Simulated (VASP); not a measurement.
# WS2 (R3m) in VASP: a series of runs

WS2 is run at these levels: PBE+D3(BJ); tasks: single point.

Everything below comes from runs of VASP 6.6.1. Logs are shortened: lines on timing, memory, paths and dates and some standing lists are left out, and cuts for length are marked.

## Step 1: The cell of the first run

It takes space group R3m (No. 160, trigonal). Conventional cell: a = 3.189 Å, b = 3.189 Å, c = 17.249 Å, α = 90.00°, β = 90.00°, γ = 120.00°. Within 3.2 Å of W (site symmetry 3m) lie 6 S at 2.37 Å and 6 W at 3.19 Å. Within 3.4 Å of S (site symmetry 3m) lie 3 W at 2.37 Å and 10 S at 2.99 to 3.31 Å. S (site symmetry 3m) has 3 W at 2.37 Å and 10 S at 2.99 to 3.31 Å within 3.4 Å.

## Step 2: Single point, PBE+D3(BJ)

The input, INCAR:

```
ALGO     = Normal         # electronic algorithm
EDIFF    = 1E-6           # SCF threshold, eV
ENCUT    = 520            # plane-wave cutoff, eV
GGA      = PE             # functional
ISIF     = 2              # what is computed and relaxed
ISMEAR   = 0              # smearing method
IVDW     = 12             # dispersion correction
LASPH    = True           # aspherical terms in the spheres
LCHARG   = True           # write CHGCAR
LELF     = True           # ELF
LREAL    = False          # projectors in reciprocal space
LVHAR    = True         
LWAVE    = False          # write WAVECAR
NBANDS   = 20             # bands
NELM     = 100            # most SCF steps
PREC     = Accurate       # precision mode
SIGMA    = 0.05           # smearing width, eV
```

The input, KPOINTS:

```
k-points
0
Gamma
  12 12 12
```

The input, POSCAR:

```
WS2
1.0
    1.5944000000      0.9205272692      5.7496666667
   -1.5944000000      0.9205272692      5.7496666667
    0.0000000000     -1.8410545384      5.7496666667
W S
1 2
Direct
    0.9993440419      0.9993440419      0.9993440419
    0.7527816504      0.7527816504      0.7527816504
    0.5791743077      0.5791743077      0.5791743077
```

Potentials or basis: VASP PAW PBE potentials, release 64 (W_sv, S).

The run is started by

```console
$ cat potpaw_PBE.64/W_sv/POTCAR potpaw_PBE.64/S/POTCAR > POTCAR
$ mpirun -np 1 vasp_std > vasp.out
```

OUTCAR:

```text
EDIFF = 1E-6
   ENCUT = 520
   GGA = PE
   ISIF = 2
   ISMEAR = 0
   IVDW = 12
   LASPH = True
   LREAL = False
   NELM = 100
   PREC = Accurate
 IVDW          = 12

 ion  position               nearest neighbor table
   1  0.999  0.999  0.999-   2 2.37   2 2.37   2 2.37   3 2.37   3 2.37   3 2.37
   2  0.753  0.753  0.753-   1 2.37   1 2.37   1 2.37
   3  0.579  0.579  0.579-   1 2.37   1 2.37   1 2.37

  LATTYP: Found a trigonal (rhomboedric) cell.
 ALAT       =     6.0372302086
 COS(alpha) =     0.8605080665

  Lattice vectors:

 A1 = (   1.5944000000,   0.9205272692,   5.7496666667)
 A2 = (  -1.5944000000,   0.9205272692,   5.7496666667)
 A3 = (   0.0000000000,  -1.8410545384,   5.7496666667)

Analysis of symmetry for initial positions (statically):
=====================================================================
 Subroutine PRICEL returns:
 Original cell was already a primitive cell.

 Routine SETGRP: Setting up the symmetry group for a
 trigonal (rhombohedral) supercell.

 Subroutine GETGRP returns: Found  6 space group operations
 (whereof  6 operations were pure point group operations)
 out of a pool of 12 trial point group operations.

The static configuration has the point symmetry C_3v.

Analysis of symmetry for dynamics (positions and initial velocities):
=====================================================================
 Subroutine PRICEL returns:
 Original cell was already a primitive cell.

 Routine SETGRP: Setting up the symmetry group for a
 trigonal (rhombohedral) supercell.

 Subroutine GETGRP returns: Found  6 space group operations
 (whereof  6 operations were pure point group operations)
 out of a pool of 12 trial point group operations.

The dynamic configuration has the point symmetry C_3v.

 Subroutine INISYM returns: Found  6 space group operations
 (whereof  6 operations are pure point group operations),
 and found     1 'primitive' translations

----------------------------------------------------------------------------------------

                                     Primitive cell

  volume of cell :      50.6323

  direct lattice vectors                    reciprocal lattice vectors
     1.594400000  0.920527269  5.749666667     0.313597592  0.181055654  0.057974375
    -1.594400000  0.920527269  5.749666667    -0.313597592  0.181055654  0.057974375
     0.000000000 -1.841054538  5.749666667     0.000000000 -0.362111308  0.057974375

  length of vectors
     6.037230209  6.037230209  6.037230209     0.366722821  0.366722821  0.366722821

  position of ions in fractional coordinates (direct lattice)
     0.999344042  0.999344042  0.999344042
     0.752781650  0.752781650  0.752781650
     0.579174308  0.579174308  0.579174308

  ion indices of the primitive-cell ions
   primitive index   ion index
                 1           1
                 2           2
                 3           3

----------------------------------------------------------------------------------------

 KPOINTS: k-points

Automatic generation of k-mesh.
 Grid dimensions read from file:
 generate k-points for:   12   12   12

 Generating k-lattice:

  Cartesian coordinates                     Fractional coordinates (reciprocal lattice)
     0.026133133  0.015087971  0.004831198     0.083333333 -0.000000000  0.000000000
    -0.026133133  0.015087971  0.004831198    -0.000000000  0.083333333  0.000000000
     0.000000000 -0.030175942  0.004831198     0.000000000  0.000000000  0.083333333

  Length of vectors
     0.030560235  0.030560235  0.030560235

  Shift w.r.t. Gamma in fractional coordinates (k-lattice)
     0.000000000  0.000000000  0.000000000

 Subroutine IBZKPT returns following result:
 ===========================================

 Found    189 irreducible k-points:

 Following reciprocal coordinates:
            Coordinates               Weight
  0.000000  0.000000  0.000000      1.000000
  0.083333 -0.000000 -0.000000      6.000000
  0.166667  0.000000 -0.000000      6.000000
  0.250000 -0.000000 -0.000000      6.000000
  0.333333 -0.000000 -0.000000      6.000000
  0.416667 -0.000000 -0.000000      6.000000
[... 16 lines left out ...]
  0.500000  0.166667 -0.000000     12.000000
 -0.416667  0.166667  0.000000     12.000000
 [... further k-points ...]
   k-points           NKPTS =    189   k-points in BZ     NKDIM =    189   number of bands    NBANDS=     20
   number of dos      NEDOS =    301   number of ions     NIONS =      3
   total plane-waves  NPLWV = 110592
   dimension x,y,z NGX =    48 NGY =   48 NGZ =   48
   dimension x,y,z NGXF=    96 NGYF=   96 NGZF=   96
   ions per type =               1   2
   NGX,Y,Z   is equivalent  to a cutoff of  13.22, 13.22, 13.22 a.u.
   NGXF,Y,Z  is equivalent  to a cutoff of  26.44, 26.44, 26.44 a.u.
 SYSTEM =  unknown system
   PREC   = accura    normal or accurate (medium, high low for compatibility)
   ISTART =      0    job   : 0-new  1-cont  2-samecut
[... 85 lines left out ...]
     20      17.3105      0.00000

 k-point     3 :       0.1667    0.0000   -0.0000
  band No.  band energies     occupation
      1     -66.4596      2.00000
      2     -30.7120      2.00000
      3     -30.6924      2.00000
      4     -30.6255      2.00000
      5      -7.3112      2.00000
      6      -5.2308      2.00000
[... 12 lines left out ...]
     19      16.4570      0.00000
     20      17.2695      0.00000

 k-point     4 :       0.2500   -0.0000   -0.0000
  band No.  band energies     occupation
      1     -66.4554      2.00000
      2     -30.7782      2.00000
      3     -30.6960      2.00000
      4     -30.6456      2.00000
      5      -6.8055      2.00000
      6      -5.1491      2.00000
[... 12 lines left out ...]
     19      16.2634      0.00000
     20      16.9747      0.00000

 k-point     5 :       0.3333   -0.0000   -0.0000
  band No.  band energies     occupation
      1     -66.4513      2.00000
      2     -30.8626      2.00000
      3     -30.6799      2.00000
      4     -30.6655      2.00000
      5      -6.2305      2.00000
      6      -5.0589      2.00000
[... 12 lines left out ...]
     19      15.6949      0.00000
     20      16.1657      0.00000

 k-point     6 :       0.4167   -0.0000   -0.0000
  band No.  band energies     occupation
      1     -66.4482      2.00000
      2     -30.9236      2.00000
      3     -30.6801      2.00000
      4     -30.6680      2.00000
      5      -5.7398      2.00000
      6      -4.9907      2.00000
[... 12 lines left out ...]
     19      14.9900      0.00000
     20      15.8330      0.00000

 k-point     7 :       0.5000   -0.0000   -0.0000
  band No.  band energies     occupation
      1     -66.4471      2.00000
      2     -30.9458      2.00000
      3     -30.6854      2.00000
      4     -30.6637      2.00000
      5      -5.5360      2.00000
      6      -4.9686      2.00000
[... 12 lines left out ...]
     19      14.7925      0.00000
     20      15.7585      0.00000
[... 277 lines left out ...]
 k-point    20 :       0.2500    0.1667   -0.0000
  band No.  band energies     occupation
      1     -66.4570      2.00000
      2     -30.7428      2.00000
      3     -30.7019      2.00000
      4     -30.6424      2.00000
      5      -6.9622      2.00000
      6      -5.2478      2.00000
[... 12 lines left out ...]
     19      16.3601      0.00000
     20      16.8828      0.00000

 k-point    21 :       0.3333    0.1667   -0.0000
  band No.  band energies     occupation
      1     -66.4534      2.00000
      2     -30.8046      2.00000
      3     -30.6879      2.00000
      4     -30.6719      2.00000
      5      -6.4887      2.00000
      6      -5.1703      2.00000
[... 12 lines left out ...]
     19      16.3947      0.00000
     20      17.0337      0.00000

 k-point    22 :       0.4167    0.1667   -0.0000
  band No.  band energies     occupation
      1     -66.4497      2.00000
      2     -30.8626      2.00000
      3     -30.7044      2.00000
      4     -30.6740      2.00000
      5      -5.9631      2.00000
      6      -5.0679      2.00000
[... 12 lines left out ...]
     19      16.2541      0.00000
     20      16.7613      0.00000

 k-point    23 :       0.5000    0.1667   -0.0000
  band No.  band energies     occupation
      1     -66.4471      2.00000
      2     -30.9036      2.00000
      3     -30.7292      2.00000
      4     -30.6637      2.00000
      5      -5.5323      2.00000
      6      -4.9752      2.00000
[... 12 lines left out ...]
     19      16.1903      0.00000
     20      16.6773      0.00000

 k-point    24 :      -0.4167    0.1667    0.0000
  band No.  band energies     occupation
      1     -66.4461      2.00000
      2     -30.9184      2.00000
      3     -30.7385      2.00000
      4     -30.6600      2.00000
      5      -5.3721      2.00000
      6      -4.9257      2.00000
[... 12 lines left out ...]
     19      16.3139      0.00000
     20      16.7222      0.00000

 [... further k-points ...]

------------------------ aborting loop because EDIFF is reached ----------------------------------------

 Edisp (eV)   -1.35339

 E8    (eV) :    -0.5695

  FORCE on cell =-STRESS in cart. coord.  units (eV):
  Direction    XX          YY          ZZ          XY          YZ          ZX
  --------------------------------------------------------------------------------------
  -------------------------------------------------------------------------------------
  Total       0.65392     0.65392     4.39850     0.00000     0.00000     0.00000
  in kB      20.69223    20.69223   139.18341     0.00000     0.00000     0.00000
  external pressure =       60.19 kB  Pullay stress =        0.00 kB

 VOLUME and BASIS-vectors are now :
 -----------------------------------------------------------------------------
  energy-cutoff  :      520.00
  volume of cell :       50.63
      direct lattice vectors                 reciprocal lattice vectors
     1.594400000  0.920527269  5.749666667     0.313597592  0.181055654  0.057974375
    -1.594400000  0.920527269  5.749666667    -0.313597592  0.181055654  0.057974375
     0.000000000 -1.841054538  5.749666667     0.000000000 -0.362111308  0.057974375

 POSITION                                       TOTAL-FORCE (eV/Angst)
 -----------------------------------------------------------------------------------
      0.00000      0.00000     17.23769         0.000000     -0.000000      0.002182
      0.00000      0.00000     12.98473         0.000000      0.000000      1.283152
      0.00000      0.00000      9.99018         0.000000      0.000000     -1.285334
 -----------------------------------------------------------------------------------
    total drift:                                0.000000     -0.000000     -0.000175

  FREE ENERGIE OF THE ION-ELECTRON SYSTEM (eV)
  ---------------------------------------------------
  free  energy   TOTEN  =       -24.7964285724 eV

  energy  without entropy=      -24.7964285723  energy(sigma->0) =      -24.79642857
```

It took 3.6 min on 1 thread of Intel Xeon 6975P-C (Granite Rapids), shared host; peak memory 0.44 GiB.

Results:

```yaml
Free_energy: -24.7964 eV
Pressure: 6.0 GPa
Largest_force: 1.285 eV/Å
Band_gap_on_the_k_mesh: 0.38 eV (least direct gap 1.61 eV)
Dispersion_energy_per_atom: -0.451 eV
```

Forces on the atoms (eV/Å):
```
W    0.000  0.000  0.002
S    0.000  0.000  1.283
S    0.000  0.000 -1.285
```

Caveat: the stress differs along the axes, from 2 to 14 GPa; spin-orbit coupling is left out, which moves the levels of the heavy elements; forces of over 1 eV/Å act on the atoms, so gaps and moduli don't describe the material at rest. A k mesh can miss the band edges.

## Step 3: Single point, PBE+D3(BJ)

This run uses another cell than the first one, of 17.03 Å³/atom.

The input, INCAR:

```
SYSTEM = WS2
ALGO = Normal ; EDIFF = 1E-6
ENCUT = 520 ; GGA = PE
ISIF = 2 ; ISMEAR = 0
IVDW = 12 ; LASPH = .True.
LCHARG = .True. ; LELF = .True.
LREAL = .False. ; LVHAR = .True.
LWAVE = .False. ; NBANDS = 20
NELM = 60 ; PREC = Accurate
SIGMA = 0.05
```

The input, KPOINTS:

```
k-points
0
Gamma
  12 12 12
  0 0 0
```

The input, POSCAR:

```
WS2
1.0
    1.5628000000      0.9022830007      6.0395756060
   -1.5628000000      0.9022830007      6.0395756060
    0.0000000000     -1.8045660014      6.0395756060
W S
1 2
Direct
    0.9993440419      0.9993440419      0.9993440419
    0.7527816504      0.7527816504      0.7527816504
    0.5791743077      0.5791743077      0.5791743077
```

Potentials or basis: VASP PAW PBE potentials, release 64 (W_sv, S).

The run is started by

```console
$ cat potpaw_PBE.64/W_sv/POTCAR potpaw_PBE.64/S/POTCAR > POTCAR
$ mpirun -np 1 vasp_std > vasp.out
```

Wall time 3.6 min (1 thread of Intel Xeon 6975P-C (Granite Rapids), shared host); peak memory 0.44 GiB.

It converged, with:

* Free energy: -24.8854 eV
* Pressure: 3.4 GPa
* Largest force: 0.231 eV/Å
* Band gap on the k mesh: 0.94 eV (least direct gap 2.04 eV)
* Dispersion energy per atom: -0.446 eV

Forces on the atoms (eV/Å):
```
W    0.000  0.000  0.001
S    0.000  0.000  0.230
S    0.000  0.000 -0.231
```

Stress tensor (GPa, compression positive):
```
3.99 0.00 0.00
0.00 3.99 0.00
0.00 0.00 2.32
```

Levels at points of the mesh, in eV from the valence-band top:
| k point | band 10 | band 11 | band 12 | band 13 | band 14 | band 15 | band 16 | band 17 |
| --- | --- | --- | --- | --- | --- | --- | --- | --- |
| (0.00, 0.00, 0.00) | -2.26 | -2.26 | -1.47 | -1.42 | 2.25 | 2.25 | 2.56 | 2.56 |
| (0.50, 0.00, 0.00) | -4.19 | -2.66 | -1.80 | -1.75 | 2.45 | 2.62 | 3.73 | 3.83 |
| (0.50, 0.50, 0.00) | -4.08 | -3.36 | -2.02 | -1.61 | 2.39 | 2.81 | 3.26 | 4.47 |
| (0.50, 0.50, 0.50) | -3.53 | -2.21 | -2.21 | 0.00 | 2.33 | 2.33 | 2.42 | 2.42 |

Caveat: the cell stands under pressure; spin-orbit coupling is left out, which moves the levels of the heavy elements.

## Step 4: Single point, PBE+D3(BJ)

This run uses another cell than the first one, of 17.14 Å³/atom.

The input, INCAR:

```
PREC     = Accurate       # precision mode
ENCUT    = 520            # plane-wave cutoff, eV
EDIFF    = 1E-6           # SCF threshold, eV
ISMEAR   = 0              # smearing method
SIGMA    = 0.05           # smearing width, eV
LREAL    = False          # projectors in reciprocal space
LASPH    = True           # aspherical terms in the spheres
NELM     = 60             # most SCF steps
ALGO     = Normal         # electronic algorithm
ISIF     = 2              # what is computed and relaxed
LWAVE    = False          # write WAVECAR
LCHARG   = False          # write CHGCAR
GGA      = PE             # functional
IVDW     = 12             # dispersion correction
NBANDS   = 20             # bands
```

The input, KPOINTS:

```
Automatic mesh
0
Gamma
  12 12 12
```

The input, POSCAR:

```
WS2
1.0
    1.5312500000      0.8840675997      6.3294666667
   -1.5312500000      0.8840675997      6.3294666667
    0.0000000000     -1.7681351994      6.3294666667
W S
1 2
Direct
    0.9993440419      0.9993440419      0.9993440419
    0.7527816504      0.7527816504      0.7527816504
    0.5791743077      0.5791743077      0.5791743077
```

The run is started by

```console
$ cat potpaw_PBE.64/W_sv/POTCAR potpaw_PBE.64/S/POTCAR > POTCAR
$ mpirun -np 1 vasp_std > vasp.out
```

Wall time 4.6 min (1 thread of Intel Xeon 6975P-C (Granite Rapids), shared host); peak memory 0.46 GiB.

The run converged. Its results:

* Free energy: -24.7687 eV
* Pressure: 1.7 GPa
* Largest force: 0.724 eV/Å
* Band gap on the k mesh: 1.17 eV (least direct gap 2.18 eV)
* Dispersion energy per atom: -0.442 eV

Forces in eV/Å, atoms in the order of the input:
```
W    0.000  0.000 -0.002
S    0.000  0.000 -0.722
S    0.000  0.000  0.724
```

Stress tensor (GPa, compression positive):
```
 6.89  0.00  0.00
 0.00  6.89  0.00
 0.00  0.00 -8.56
```

Levels at points of the mesh, in eV from the valence-band top:
| k point | band 11 | band 12 | band 13 | band 14 | band 15 | band 16 |
| --- | --- | --- | --- | --- | --- | --- |
| (0.00, 0.00, 0.00) | -1.35 | -1.22 | -1.22 | 2.99 | 2.99 | 3.05 |
| (0.50, 0.00, 0.00) | -2.46 | -1.34 | -0.87 | 3.02 | 3.38 | 4.23 |
| (0.50, 0.50, 0.00) | -3.04 | -1.11 | -1.08 | 3.28 | 3.35 | 3.80 |
| (0.50, 0.50, 0.50) | -1.19 | -1.19 | 0.00 | 2.90 | 2.90 | 3.10 |

Caveat: the stress differs along the axes, from -9 to 7 GPa; spin-orbit coupling is left out, which moves the levels of the heavy elements. A k mesh can miss the band edges.

## Step 5: Summary

```csv
cell,gap on the mesh (eV),pressure (GPa),largest force (eV/Å)
"a = 6.037 Å, angles 30.6°, 3 atoms",0.38,6.0,1.29
"a = 6.303 Å, angles 28.7°, 3 atoms",0.94,3.4,0.23
"a = 6.572 Å, angles 26.9°, 3 atoms",1.17,1.7,0.72
```

Alike in all rows: task single point; level PBE+D3(BJ); potentials or basis VASP PAW PBE potentials, release 64 (W_sv, S); no spin polarisation; k mesh 12 × 12 × 12; cutoff (eV) 520; smearing gaussian 0.05 eV.

Caveats: spin-orbit coupling is left out, which moves the levels of the heavy elements; the stress differs along the axes, from 2 to 14 GPa (at least some runs); forces of over 1 eV/Å act on the atoms, so gaps and moduli don't describe the material at rest (at least some runs); the cell stands under pressure (at least some runs); the stress differs along the axes, from -9 to 7 GPa (at least some runs).

Total energies depend on the potentials used, so only differences within one code and one set of settings carry meaning.
